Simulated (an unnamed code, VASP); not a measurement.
## One calculation of SnSe, two programs

```
Sn Se
1.0
     3.98291    0.00000    0.00000
    -1.99145    3.44930    0.00000
     0.00000    0.00000   16.94387
Sn Se
4 4
Direct
  0.33333 0.66667 0.17700
  0.66666 0.33333 0.67700
  0.33333 0.66667 0.32300
  0.66667 0.33334 0.82300
  0.33333 0.66667 0.60000
  0.66666 0.33333 0.10000
  0.33333 0.66667 0.90000
  0.66667 0.33334 0.40000
```

Alike in both runs: task single point; functional PBE; k mesh 5 × 5 × 1; occupations fermi-dirac, width 0.0166 eV; collinear spin.

|  | VASP | unnamed code |
| --- | --- | --- |
| version | VASP 6.6.1 | unnamed code |
| potentials or method | VASP PAW PBE potentials, release 64 (Sn_d, Se) | PAW plane waves |
| plane-wave cutoff (eV) | 520 | 420 |
| valence electrons in the cell | 80 | 120 |

|  | VASP | unnamed code | unnamed code less VASP |
| --- | --- | --- | --- |
| gap on the k mesh at the Fermi level (eV) | none | none | - |
| pressure (GPa) | 9.6 | 9.6 | 0.00 |
| traceless stress, the component that is largest in VASP (GPa) | 7.92 | 7.97 | +0.047 |
| rms of the force components (eV/Å) | 1.336 | 1.343 | +0.0063 |
| net moment per atom (μB) | 0.03 | 0.03 | +0.002 |

Atom by atom the forces differ by 0.007 eV/Å (rms over components). A gap of «none» marks a metal or a gap that the smearing closes. The functional is the same, so the differences come from potentials, cutoffs and numerics. VASP's potentials hold 80 valence electrons a cell and the unnamed code's 120, so a difference there can come from the potentials and not from the codes. The unnamed code's warnings: seeded moment not kept, structure snapped to symmetry.

The k mesh is coarse, so the values compare programs but aren't converged.

How long it took:

- unnamed code: 71 s of wall time on 1 thread of an Arm Neoverse N1, started by `dft run input.yaml --threads 1 --pin off --max-ram 2560MiB --backend cpu --events-out ev --progress --plain --runs-dir out`.

Each run was timed once on a shared host, so it is rough. A run may also have computed things that aren't shown. The unnamed code was a development build.
